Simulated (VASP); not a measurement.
# SiB2 (Pmmn) in VASP: notebook

SiB2 is run at these levels: PBE; tasks: relaxation of cell and atoms, single point.

All numbers are computed with VASP 6.6.1; they aren't measurements. Logs are shortened: lines on timing, memory, paths and dates and some standing lists are left out, and cuts for length are marked.

### 1 The cell of the first run

It takes space group Pmmn (No. 59, orthorhombic). The conventional cell has a = 2.930 Å, b = 4.780 Å, c = 4.160 Å, α = 90.00°, β = 90.00°, γ = 90.00°. Within 3.1 Å of Si (site symmetry mm2) lie 8 B at 2.19 to 2.36 Å and 6 Si at 2.93 to 3.08 Å. B (site symmetry m) has 3 B at 1.84 to 1.91 Å and 4 Si at 2.19 to 2.36 Å within 2.4 Å.

### 2 Relaxation of cell and atoms, PBE

Contents of INCAR:

```
SYSTEM = SiB2
PREC = Accurate ; ENCUT = 600
EDIFF = 1E-6 ; ISMEAR = 0
SIGMA = 0.2 ; LREAL = .False.
LASPH = .True. ; NELM = 80
ALGO = Normal ; ISIF = 3
LWAVE = .False. ; LCHARG = .False.
GGA = PE ; IBRION = 2
NSW = 36 ; EDIFFG = -0.08
```

Contents of KPOINTS:

```
regular mesh
0
Gamma
  5 4 4
  0 0 0
```

Contents of POSCAR:

```
SiB2
1.0
    2.9300000000      0.0000000000      0.0000000000
    0.0000000000      4.7800000000      0.0000000000
    0.0000000000      0.0000000000      4.1600000000
Si B
2 4
Direct
    0.5000000000      0.5000000000      0.1535000000
    0.0000000000      0.0000000000      0.8465000000
    0.5000000000      0.6920000000      0.6320000000
    0.5000000000      0.3080000000      0.6320000000
    0.0000000000      0.1920000000      0.3680000000
    0.0000000000      0.8080000000      0.3680000000
```

Potentials or basis: VASP PAW PBE potentials, release 64 (Si, B).

Launch:

```console
> cat potpaw_PBE.64/Si/POTCAR potpaw_PBE.64/B/POTCAR > POTCAR
> mpirun -np 1 vasp_std > vasp.out
```

OUTCAR:

```text
SYSTEM = SiB2
   PREC = Accurate
   ENCUT = 600
   EDIFF = 1E-6
   ISMEAR = 0
   LREAL = .False.
   LASPH = .True.
   NELM = 80
   ISIF = 3
   GGA = PE
   IBRION = 2
   NSW = 36
   EDIFFG = -0.08

 ion  position               nearest neighbor table
   1  0.500  0.500  0.154-   3 2.19   4 2.19   5 2.26   6 2.26   5 2.26   6 2.26   3 2.36   4 2.36
                             2 3.08   2 3.08   2 3.08   2 3.08
   2  0.000  0.000  0.846-   5 2.19   6 2.19   3 2.26   4 2.26   3 2.26   4 2.26   5 2.36   6 2.36
                             1 3.08   1 3.08   1 3.08   1 3.08
   3  0.500  0.692  0.632-   4 1.84   6 1.91   6 1.91   1 2.19   2 2.26   2 2.26   1 2.36
   4  0.500  0.308  0.632-   3 1.84   5 1.91   5 1.91   1 2.19   2 2.26   2 2.26   1 2.36
   5  0.000  0.192  0.368-   6 1.84   4 1.91   4 1.91   2 2.19   1 2.26   1 2.26   2 2.36
   6  0.000  0.808  0.368-   5 1.84   3 1.91   3 1.91   2 2.19   1 2.26   1 2.26   2 2.36

  LATTYP: Found a simple orthorhombic cell.
 ALAT       =     2.9300000000
 B/A-ratio  =     1.4197952218
 C/A-ratio  =     1.6313993174

  Lattice vectors:

 A1 = (  -2.9300000000,   0.0000000000,   0.0000000000)
 A2 = (   0.0000000000,   0.0000000000,   4.1600000000)
 A3 = (   0.0000000000,   4.7800000000,   0.0000000000)

Analysis of symmetry for initial positions (statically):
=====================================================================
 Subroutine PRICEL returns:
 Original cell was already a primitive cell.

 Routine SETGRP: Setting up the symmetry group for a
 simple orthorhombic supercell.

 Subroutine GETGRP returns: Found  8 space group operations
 (whereof  4 operations were pure point group operations)
 out of a pool of  8 trial point group operations.

The static configuration has the point symmetry C_2v.
 The point group associated with its full space group is D_2h.

Analysis of symmetry for dynamics (positions and initial velocities):
=====================================================================
 Subroutine PRICEL returns:
 Original cell was already a primitive cell.

 Routine SETGRP: Setting up the symmetry group for a
 simple orthorhombic supercell.

 Subroutine GETGRP returns: Found  8 space group operations
 (whereof  4 operations were pure point group operations)
 out of a pool of  8 trial point group operations.

The dynamic configuration has the point symmetry C_2v.
 The point group associated with its full space group is D_2h.

 Subroutine INISYM returns: Found  8 space group operations
 (whereof  4 operations are pure point group operations),
 and found     1 'primitive' translations

----------------------------------------------------------------------------------------

                                     Primitive cell

  volume of cell :      58.2625

  direct lattice vectors                    reciprocal lattice vectors
     2.930000000  0.000000000  0.000000000     0.341296928  0.000000000  0.000000000
     0.000000000  4.780000000  0.000000000     0.000000000  0.209205021  0.000000000
     0.000000000  0.000000000  4.160000000     0.000000000  0.000000000  0.240384615

  length of vectors
     2.930000000  4.780000000  4.160000000     0.341296928  0.209205021  0.240384615

  position of ions in fractional coordinates (direct lattice)
     0.500000000  0.500000000  0.153500000
     0.000000000  0.000000000  0.846500000
     0.500000000  0.692000000  0.632000000
     0.500000000  0.308000000  0.632000000
     0.000000000  0.192000000  0.368000000
     0.000000000  0.808000000  0.368000000

  ion indices of the primitive-cell ions
   primitive index   ion index
                 1           1
                 2           2
                 3           3
                 4           4
                 5           5
                 6           6

----------------------------------------------------------------------------------------

 KPOINTS: regular mesh

Automatic generation of k-mesh.
 Grid dimensions read from file:
 generate k-points for:    5    4    4

 Generating k-lattice:

  Cartesian coordinates                     Fractional coordinates (reciprocal lattice)
     0.068259386  0.000000000  0.000000000     0.200000000  0.000000000  0.000000000
     0.000000000  0.052301255  0.000000000     0.000000000  0.250000000  0.000000000
     0.000000000  0.000000000  0.060096154     0.000000000  0.000000000  0.250000000

  Length of vectors
     0.068259386  0.052301255  0.060096154

  Shift w.r.t. Gamma in fractional coordinates (k-lattice)
     0.000000000  0.000000000  0.000000000

 Subroutine IBZKPT returns following result:
 ===========================================

 Found     27 irreducible k-points:

 Following reciprocal coordinates:
            Coordinates               Weight
  0.000000  0.000000  0.000000      1.000000
  0.200000  0.000000  0.000000      2.000000
  0.400000  0.000000  0.000000      2.000000
  0.000000  0.250000  0.000000      2.000000
  0.200000  0.250000  0.000000      4.000000
  0.400000  0.250000  0.000000      4.000000
[... 16 lines left out ...]
  0.200000  0.250000  0.500000      4.000000
  0.400000  0.250000  0.500000      4.000000
 [... further k-points ...]
   k-points           NKPTS =     27   k-points in BZ     NKDIM =     27   number of bands    NBANDS=     14
   number of dos      NEDOS =    301   number of ions     NIONS =      6
   total plane-waves  NPLWV =  34560
   dimension x,y,z NGX =    24 NGY =   40 NGZ =   36
   dimension x,y,z NGXF=    48 NGYF=   80 NGZF=   72
   ions per type =               2   4
   NGX,Y,Z   is equivalent  to a cutoff of  13.62, 13.91, 14.39 a.u.
   NGXF,Y,Z  is equivalent  to a cutoff of  27.23, 27.82, 28.77 a.u.
 SYSTEM =  SiB2
   PREC   = accura    normal or accurate (medium, high low for compatibility)
   ISTART =      0    job   : 0-new  1-cont  2-samecut
   ICHARG =      2    charge: 1-file 2-atom 10-const
   ISPIN  =      1    spin polarized calculation?
   LNONCOLLINEAR =      F non collinear calculations
   LSORBIT =      F    spin-orbit coupling
   LASPH  =      T    aspherical Exc in radial PAW
   ENCUT  =  600.0 eV  44.10 Ry    6.64 a.u.   5.85  9.55  8.31*2*pi/ulx,y,z
   NELM   =     80;   NELMIN=  2; NELMDL= -5     # of ELM steps
   EDIFF  = 0.1E-05   stopping-criterion for ELM
   LREAL  =      F    real-space projection
   EDIFFG = -.8E-01   stopping-criterion for IOM
   NSW    =     36    number of steps for IOM
   IBRION =      2    ionic relax: 0-MD 1-quasi-New 2-CG
   NFREE  =      1    steps in history (QN), initial steepest desc. (CG)
   ISIF   =      3    stress and relaxation
   ISYM   =      2    0-nonsym 1-usesym 2-fastsym
   POTIM  = 0.5000    time-step for ionic-motion
   TEBEG  =    0.0;   TEEND  =   0.0 temperature during run
   PSTRESS=    0.0 pullay stress
   NELECT =      20.0000    total number of electrons
   NUPDOWN=      -1.0000    fix difference up-down
   EMIN   =  10.00;   EMAX   =-10.00  energy-range for DOS
   EFERMI =   0.00;   METHOD = LEGACY
   ISMEAR =     0;   SIGMA  =   0.20  broadening in eV -4-tet -1-fermi 0-gaus
   EFERMI_NEDOS =   21; number of points for ismear=-14 and -15
   IALGO  =     38    algorithm
   IMIX   =      4    mixing-type and parameters
     AMIX     =   0.40;   BMIX     =  1.00
     AMIX_MAG =   1.60;   BMIX_MAG =  1.00
  volume/ion in A,a.u.               =       9.71        65.53
  Fermi-wavevector in a.u.,A,eV,Ry     =   1.146274  2.166144 17.877303  1.313945
  Thomas-Fermi vector in A             =   2.282959
   LORBIT       =      0    0 simple, 1 ext, 2 COOP (PROOUT), +10 PAW based schemes
   GGA     = PE    functional components
   LHFCALC =     F    Hartree Fock is set to
   AEXX    =    0.0000 exact exchange contribution
   IVDW    =     0    specifies the selected vdW correction
   LEPSILON=     F    determine dielectric tensor
   LRPA    =     F    only Hartree local field effects (RPA)
 conjugate gradient relaxation of ions
 non-spin polarized calculation
 Gauss-broadening in eV      SIGMA  =   0.20
  energy-cutoff  :      600.00
  volume of cell :       58.26
 maximum number of plane-waves:      1960
 NGX is ok and might be reduce to    24
   NGX = 11   NGY = 19   NGZ = 17

--------------------------------------- Ionic step        1  -------------------------------------------

 number of electron      20.0000000 magnetization

 Free energy of the ion-electron system (eV)
  ---------------------------------------------------
  ext. energy  EPLUGINS =         0.00000000
  ---------------------------------------------------
  free energy    TOTEN  =       -34.26803786 eV

  energy without entropy =      -34.23963984  energy(sigma->0) =      -34.25383885

------------------------ aborting loop because EDIFF is reached ----------------------------------------

  FORCE on cell =-STRESS in cart. coord.  units (eV):
  Direction    XX          YY          ZZ          XY          YZ          ZX
  --------------------------------------------------------------------------------------
  -------------------------------------------------------------------------------------
  Total       -3.3958840     -4.1673324     -8.2410334      0.0000000      0.0000000      0.0000000
  in kB      -93.3844541   -114.5987491   -226.6226992      0.0000000      0.0000000      0.0000000
  external PRESSURE =    -144.8686341 kB  Pullay stress =       0.0000000 kB
[... 27 lines left out ...]
--------------------------------------- Ionic step        2  -------------------------------------------

 number of electron      20.0000000 magnetization

 E-fermi :  10.0112     XC(G=0): -11.9649

 val. band max:        9.9595364465   @ k =   0.0000   0.2500   0.5000
 cond. band min:      10.0277839900   @ k =   0.2000   0.0000   0.2500
 fundamental gap:      0.0682475436
 Fermi energy:        10.0112474955

 k-point     1 :       0.0000    0.0000    0.0000
  band No.  band energies     occupation
      1      -6.6765      2.00000
      2      -1.3330      2.00000
      3      -0.6106      2.00000
      4       1.9538      2.00000
      5       2.3379      2.00000
      6       6.4922      2.00000
      7       6.9027      2.00000
      8       7.5528      2.00000
      9       7.7208      2.00000
     10       8.5801      2.00000
     11      10.4196      0.00389
     12      12.8542      0.00000
     13      15.1405      0.00000
     14      15.8873      0.00000
[... 464 lines left out ...]
  FREE ENERGIE OF THE ION-ELECTRON SYSTEM (eV)
  ---------------------------------------------------
  free  energy   TOTEN  =       -34.6493523669 eV

  energy  without entropy=      -34.6299951316  energy(sigma->0) =      -34.63967375

[... ionic steps 4 to 9 ...]

--------------------------------------- Ionic step       10  -------------------------------------------

 number of electron      20.0000000 magnetization

------------------------ aborting loop because EDIFF is reached ----------------------------------------
[... 75 lines left out ...]
--------------------------------------- Ionic step       12  -------------------------------------------

 number of electron      20.0000000 magnetization

 Free energy of the ion-electron system (eV)
  ---------------------------------------------------
  ext. energy  EPLUGINS =         0.00000000
  ---------------------------------------------------
  free energy    TOTEN  =       -34.81833938 eV

  energy without entropy =      -34.79266170  energy(sigma->0) =      -34.80550054

 E-fermi :   9.6948     XC(G=0): -11.8469

 val. band max:        9.6045051152   @ k =   0.0000   0.0000   0.5000
 cond. band min:       9.7040609192   @ k =   0.4000   0.2500   0.5000
 fundamental gap:      0.0995558039
 Fermi energy:         9.6947772078

 k-point     1 :       0.0000    0.0000    0.0000
  band No.  band energies     occupation
      1      -6.6755      2.00000
      2      -1.4478      2.00000
      3      -0.9645      2.00000
      4       2.4724      2.00000
      5       2.4726      2.00000
      6       5.6277      2.00000
      7       6.9844      2.00000
      8       7.6237      2.00000
      9       7.7936      2.00000
     10       9.0514      1.99999
     11       9.0687      1.99999
     12      11.7584      0.00000
     13      14.0660      0.00000
     14      14.8014      0.00000
[... 424 lines left out ...]
  FREE ENERGIE OF THE ION-ELECTRON SYSTEM (eV)
  ---------------------------------------------------
  free  energy   TOTEN  =       -34.8183393757 eV

  energy  without entropy=      -34.7926617023  energy(sigma->0) =      -34.80550054

 reached required accuracy - stopping structural energy minimisation
```

Wall time 2 min (1 thread of Intel Xeon 8481C, shared host); peak memory 0.19 GiB.

What came out:

- Free energy: -34.8183 eV
- Relaxed volume: 8.79 Å³/atom
- Relaxed cell: a = 2.955 Å, b = 4.772 Å, c = 3.740 Å, α = 90.00°, β = 90.00°, γ = 90.00°
- Space group after relaxing (to 0.1 Å): Pmmn (No. 59)
- Energy gained by relaxing: 91.7 meV/atom
- Ionic steps: 12
- Pressure after relaxing: 0.0 GPa
- Largest force after relaxing: 0.065 eV/Å
- Band gap on the k mesh: zero (bands 10 and 11 overlap by 3.40 eV)

Forces on the atoms (eV/Å):
```
Si   0.000  0.000 -0.065
Si   0.000  0.000  0.065
B    0.000 -0.028 -0.035
B    0.000  0.028 -0.035
B    0.000 -0.028  0.035
B    0.000  0.028  0.035
```

The path:
| step | energy change (eV) | largest force (eV/Å) | pressure (GPa) | volume (Å³) |
| --- | --- | --- | --- | --- |
| 1 | 0.0000 | 0.7771 | -14.49 | 58.26 |
| 2 | -0.3291 | 1.0443 | 8.78 | 51.14 |
| 3 | -0.3813 | 0.3818 | 0.94 | 52.91 |
| 4 | -0.4579 | 0.5611 | 1.30 | 52.66 |
| 5 | -0.4664 | 0.6513 | 1.67 | 52.56 |
| 6 | -0.5137 | 0.2113 | -1.86 | 53.17 |
| 7 | -0.5174 | 0.3089 | -3.06 | 53.41 |
| 8 | -0.5384 | 0.2335 | -0.89 | 52.84 |
| 9 | -0.5384 | 0.2304 | -0.80 | 52.81 |
| 10 | -0.5481 | 0.1197 | 0.86 | 52.51 |
| 11 | -0.5481 | 0.1245 | 0.89 | 52.50 |
| 12 | -0.5503 | 0.0653 | 0.02 | 52.74 |

Final structure:
```
Si B
1.0
     2.95475    0.00000    0.00000
     0.00000    4.77161    0.00000
     0.00000    0.00000    3.74049
Si B
2 4
Direct
  0.50000 0.50000 0.13351
  0.00000 0.00000 0.86649
  0.50000 0.69763 0.61626
  0.50000 0.30237 0.61626
  0.00000 0.19763 0.38374
  0.00000 0.80237 0.38374
```

Caveat: the k points lie up to 0.43 Å⁻¹ apart in the final cell, too coarse for converged energies and pressures of a metal; the relaxation stopped at a loose force limit of 0.08 eV/Å, so its end isn't a converged minimum.

[end of part 1 of 2]

The gap in the log of VASP goes by the Fermi energy; the results here count the filled bands.